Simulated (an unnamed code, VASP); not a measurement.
# One calculation of Fe2Sb, two programs

```
Fe Sb
1.0
     4.82235    0.00000    0.00000
     0.00000    4.82235    0.00000
     0.00000    0.00000    4.82235
Fe Sb
4 2
Direct
  0.25000 0.25000 0.25000
  0.25000 0.75000 0.75000
  0.75000 0.75000 0.25000
  0.75000 0.25000 0.75000
  0.00000 0.00000 0.00000
  0.50000 0.50000 0.50000
```

Alike in both runs: task relaxation of cell and atoms; functional PBE; k mesh 4 × 4 × 4; occupations gaussian, width 0.1 eV; collinear spin.

```csv
,VASP,unnamed code
version,VASP 6.6.1,unnamed code
potentials or method,"VASP PAW PBE potentials, release 64 (Fe, Sb), cutoff 600 eV","scalar-relativistic, plane waves, PAW"
valence electrons in the cell,42,94
```

VASP gave:

```
gap on the k mesh at the Fermi level, each at its own relaxed structure (eV) : none
net moment per atom (μB)                                                     : 2.33
size of the moment on the site where the two differ most (μB)                : 3.27
relaxed volume (Å³/atom)                                                     : 32.63
relaxed length of the cell vector where the two differ most in proportion (Å)              : 5.807
```

What did the unnamed code give for the same quantities?

gap on the k mesh at the Fermi level, each at its own relaxed structure (eV): none; net moment per atom (μB): 2.33; size of the moment on the site where the two differ most (μB): 3.19; relaxed volume (Å³/atom): 32.56; relaxed length of the cell vector where the two differ most in proportion (Å): 5.802.

Site moments also hang on the region over which each program counts them. A gap of «none» marks a metal or a gap that the smearing closes. VASP's potentials hold 42 valence electrons a cell and the unnamed code's 94, so a difference there can come from the potentials and not from the codes.

Spin-orbit coupling is off throughout. Noted on VASP's run: the volume moved by over 15 %.

Time and hardware:

|  | VASP | unnamed code |
| --- | --- | --- |
| wall time | not given | 124 s |
| run on | 1 core | 1 thread |
| processor | Intel Xeon 8259CL | Arm Neoverse V2 |
| launch command | `mpirun -np 1 vasp_std > vasp.out` | `dft run input.yaml --threads 1 --pin off --max-ram 2560MiB --backend cpu --events-out ev --progress --plain --runs-dir out` |

Each time is that of a single run on a host shared with other jobs, which can slow it. The unnamed code's time covers its whole relaxation, of 10 steps. The unnamed code was a development build. These times show the scale of the cost.
